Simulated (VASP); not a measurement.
# LiAl2O3 (P-3m1) in VASP: notebook, part 2 of 2

VASP 6.6.1. The steps go on from the part before.

## (3) Relaxation of cell and atoms, PBE

This run uses another cell than the first one, of 9.69 Å³/atom, 0.664 times its volume.

File INCAR:

```
SYSTEM = LiAl2O3
PREC     = Accurate       ! precision mode
ENCUT    = 600            ! plane-wave cutoff, eV
EDIFF    = 1E-6           ! SCF threshold, eV
ISMEAR   = 0              ! smearing method
SIGMA    = 0.1            ! smearing width, eV
LREAL    = .FALSE.        ! projectors in reciprocal space
LASPH    = .TRUE.         ! aspherical terms in the spheres
NELM     = 100            ! most SCF steps
ALGO     = Normal         ! electronic algorithm
ISIF     = 3              ! what is computed and relaxed
LWAVE    = .FALSE.        ! write WAVECAR
LCHARG   = .FALSE.        ! write CHGCAR
GGA      = PE             ! functional
IBRION   = 2              ! ionic algorithm
NSW      = 100            ! ionic steps
EDIFFG   = -0.01          ! ionic threshold
```

File KPOINTS:

```
regular mesh
0
G
  12 12 6
  0 0 0
```

File POSCAR:

```
LiAl2O3
1.0
    2.9922510436      0.0000000000      0.0000000000
   -1.4961255218      2.5913654183      0.0000000000
    0.0000000000      0.0000000000      7.4985581731
Li Al O
1 2 3
Direct
    0.0000000000      0.0000000000      0.5000000000
    0.6666666667      0.3333333333      0.1740769548
    0.3333333333      0.6666666667      0.8259230452
    0.0000000000      0.0000000000      0.0000000000
    0.3333333333      0.6666666667      0.2951118309
    0.6666666667      0.3333333333      0.7048881691
```

Potentials or basis: VASP PAW PBE potentials, release 64 (Li_sv, Al, O).

Launch:

```console
$ cat potpaw_PBE.64/Li_sv/POTCAR potpaw_PBE.64/Al/POTCAR potpaw_PBE.64/O/POTCAR > POTCAR
$ mpirun -np 1 vasp_std > vasp.out
```

OUTCAR:

```text
SYSTEM = LiAl2O3
   PREC = Accurate
   ENCUT = 600
   EDIFF = 1E-6
   ISMEAR = 0
   LREAL = .FALSE.
   LASPH = .TRUE.
   NELM = 100
   ISIF = 3
   GGA = PE
   IBRION = 2
   NSW = 100
   EDIFFG = -0.01

 ion  position               nearest neighbor table
   1  0.000  0.000  0.500-
   2  0.667  0.333  0.174-   5 1.95   5 1.95   5 1.95   4 2.17   4 2.17   4 2.17   3 3.13   3 3.13
                             3 3.13
   3  0.333  0.667  0.826-   6 1.95   6 1.95   6 1.95   4 2.17   4 2.17   4 2.17   2 3.13   2 3.13
                             2 3.13
   4  0.000  0.000  0.000-   2 2.17   3 2.17   2 2.17   3 2.17   2 2.17   3 2.17
   5  0.333  0.667  0.295-   2 1.95   2 1.95   2 1.95
   6  0.667  0.333  0.705-   3 1.95   3 1.95   3 1.95

  LATTYP: Found a hexagonal cell.
 ALAT       =     2.9922510436
 C/A-ratio  =     2.5059923328

  Lattice vectors:

[... 310 lines left out ...]
  ---------------------------------------------------
  ext. energy  EPLUGINS =         0.00000000
  ---------------------------------------------------
  free energy    TOTEN  =       -36.84212335 eV

  energy without entropy =      -36.83503419  energy(sigma->0) =      -36.83857877

 E-fermi :  10.5568     XC(G=0): -10.7640

 val. band max:       10.5532610674   @ k =   0.4167   0.0000   0.1667
 cond. band min:      10.5822442109   @ k =   0.2500   0.0833   0.1667
 fundamental gap:      0.0289831435
 Fermi energy:        10.5567753001

 k-point     1 :       0.0000    0.0000    0.0000
  band No.  band energies     occupation
      1     -38.8740      2.00000
      2     -13.8761      2.00000
      3     -12.9870      2.00000
      4     -12.2529      2.00000
      5      -0.7610      2.00000
      6       1.0467      2.00000
[... 457 lines left out ...]
      4     -12.1321      2.00000
      5      -0.6201      2.00000
      6       0.8650      2.00000
[... 9 lines left out ...]
     16      11.5992      0.00000
     17      14.1691      0.00000

 [... further k-points ...]
[... 5 lines left out ...]
  --------------------------------------------------------------------------------------
  -------------------------------------------------------------------------------------
  Total       -0.0134718     -0.0134718      0.0087299      0.0000000      0.0000000     -0.0000000
  in kB       -0.3701338     -0.3701338      0.2398522      0.0000000      0.0000000     -0.0000000
  external PRESSURE =      -0.1668051 kB  Pullay stress =       0.0000000 kB
[... 21 lines left out ...]
  FREE ENERGIE OF THE ION-ELECTRON SYSTEM (eV)
  ---------------------------------------------------
  free  energy   TOTEN  =       -36.8421233534 eV

  energy  without entropy=      -36.8350341914  energy(sigma->0) =      -36.83857877

 reached required accuracy - stopping structural energy minimisation
```

OSZICAR:

```text
N       E                     dE             d eps       ncg     rms          rms(c)
DAV:   1     0.149149587424E+03    0.14915E+03   -0.14477E+04  3400   0.168E+03
[... 29 lines left out ...]
       N       E                     dE             d eps       ncg     rms          rms(c)
DAV:   1    -0.368423859730E+02   -0.42787E-03   -0.16645E-02  3952   0.122E+00    0.129E-01
DAV:   2    -0.368421539990E+02    0.23197E-03   -0.11968E-03  4485   0.264E-01    0.461E-02
DAV:   3    -0.368421324392E+02    0.21560E-04   -0.61722E-05  4600   0.796E-02    0.244E-02
DAV:   4    -0.368421248545E+02    0.75847E-05   -0.19052E-05  5045   0.386E-02    0.848E-03
DAV:   5    -0.368421233174E+02    0.15372E-05   -0.42741E-06  4426   0.176E-02    0.166E-03
DAV:   6    -0.368421233534E+02   -0.36017E-07   -0.46487E-07  1988   0.659E-03
   4 F= -.36842123E+02 E0= -.36838579E+02  d E =-.165427E-03
```

Run time: 1.7 min. Hardware: 1 thread of Intel Xeon 6975P-C (Granite Rapids), shared host; peak memory 0.25 GiB.

Results:

| Quantity | Value |
| --- | --- |
| Free energy | -36.8421 eV |
| Relaxed volume | 9.72 Å³/atom |
| Relaxed cell | a = 2.992 Å, b = 2.992 Å, c = 7.522 Å, α = 90.00°, β = 90.00°, γ = 120.00° |
| Space group after relaxing (to 0.05 Å) | P-3m1 (No. 164) |
| Energy gained by relaxing | 0.1 meV/atom |
| Ionic steps | 4 |
| Pressure after relaxing | 0.0 GPa |
| Largest force after relaxing | 0.010 eV/Å |

Forces on the atoms (eV/Å):
```
Li   0.000  0.000  0.000
Al   0.000  0.000 -0.003
Al   0.000  0.000  0.003
O    0.000  0.000  0.000
O    0.000  0.000  0.010
O    0.000  0.000 -0.010
```

Step by step:
```csv
step,energy change (eV),largest force (eV/Å),pressure (GPa),volume (Å³)
1,0.0000,0.0672,0.36,58.14
2,-0.0007,0.0350,-0.08,58.33
3,-0.0007,0.0244,-0.22,58.39
4,-0.0009,0.0096,-0.02,58.31
```

Final structure:
```
Li Al O
1.0
     2.99205    0.00000    0.00000
    -1.49602    2.59119    0.00000
     0.00000    0.00000    7.52159
Li Al O
1 2 3
Cartesian
  2.9920 0.0000 3.7608
  1.4960 0.8637 1.3158
  0.0000 1.7275 6.2058
  2.9920 0.0000 0.0000
  0.0000 1.7275 2.2219
  1.4960 0.8637 5.2997
```

Caveat: the cutoff is under 1.25 times the usual one of these potentials, so pressure, stress and relaxed cells hold a basis-set (Pulay) error; an odd number of electrons without spin polarisation forces a metal; a magnetic or distorted state may lie lower.
